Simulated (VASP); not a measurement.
Set up this calculation in VASP 6.6.1, as the native input.

```
Task                   : single point
Functional             : PBE
Dispersion             : D3(BJ)
Potentials or basis    : VASP PAW PBE potentials, release 64 (C, H)
Cutoff                 : 520 eV
k mesh                 : 6 × 4 × 1
Occupations            : gaussian, width 0.1 eV
Spin                   : no spin polarisation
Dipole correction      : yes
Further INCAR settings : LREAL = Auto; ALGO = Normal; EDIFF = 1e-06; NBANDS = 56
```

The structure of HC20 lies in POSCAR:

```
HC20
1.0
    4.9292027291      0.0000000000      0.0000000000
    0.0000000000      6.8054113579      0.0000000000
    0.0000000000      0.0000000000     22.2346643469
C H
20 1
Direct
    0.3122885183      0.2500141188      0.1798992752
    0.8122885183      0.2500141188      0.1798992752
    0.0622635010      0.2500141188      0.2119095571
    0.5622635010      0.2500141188      0.2119095571
    0.1871989222      0.7499858812      0.2279080302
    0.6871989222      0.7499858812      0.2279080302
    0.4371739048      0.7499858812      0.2599183120
    0.9371739048      0.7499858812      0.2599183120
    0.0621093260      0.2500141188      0.2759167852
    0.5621093260      0.2500141188      0.2759167852
    0.3120409925      0.2500133946      0.3071026518
    0.8120409925      0.2500133946      0.3071026518
    0.4371093881      0.7499905632      0.3309339292
    0.9371093881      0.7499905632      0.3309339292
    0.1866551682      0.7499900467      0.3565506911
    0.6866551682      0.7499900467      0.3565506911
    0.3119519864      0.2500147752      0.3740490919
    0.8119519864      0.2500147752      0.3740490919
    0.0621664184      0.2500173699      0.4018349100
    0.5621664184      0.2500173699      0.4018349100
    0.2288330851      0.2500173699      0.5142719570
```

These files were run (other wordings do the same):

INCAR

```
SYSTEM = HC20
PREC     = Accurate       ! precision mode
ENCUT    = 520            ! plane-wave cutoff, eV
EDIFF    = 1E-6           ! SCF threshold, eV
ISMEAR   = 0              ! smearing method
SIGMA    = 0.1            ! smearing width, eV
LREAL    = Auto         
LASPH    = .True.         ! aspherical terms in the spheres
NELM     = 100            ! most SCF steps
ALGO     = Normal         ! electronic algorithm
ISIF     = 2              ! what is computed and relaxed
LWAVE    = .False.        ! write WAVECAR
LCHARG   = .True.         ! write CHGCAR
LDIPOL   = .True.       
IDIPOL   = 3            
DIPOL    = 0.5 0.5 0.303
GGA      = PE             ! functional
IVDW     = 12             ! dispersion correction
LELF     = .True.         ! ELF
LVHAR    = .True.       
LVACPOTAV= .True.       
NBANDS   = 56             ! bands
```

KPOINTS

```
regular mesh
0
Gamma
  6 4 1
  0 0 0
```

Potentials or basis: VASP PAW PBE potentials, release 64 (C, H).

Launch:

```console
$ cat potpaw_PBE.64/C/POTCAR potpaw_PBE.64/H/POTCAR > POTCAR
$ mpirun -np 1 vasp_std > vasp.out
```

It gave:

```
Largest force              : 3.736 eV/Å
Band gap on the k mesh     : zero (an odd number of electrons rules out a gap without spin polarisation)
Dispersion energy per atom : -0.104 eV
```

Caveat: an odd number of electrons without spin polarisation forces a metal; a magnetic or distorted state may lie lower.

Run time: 13 min on 1 thread of Intel(R) Xeon(R) 6975P-C (Granite Rapids) (shared host), peak memory 0.89 GiB.
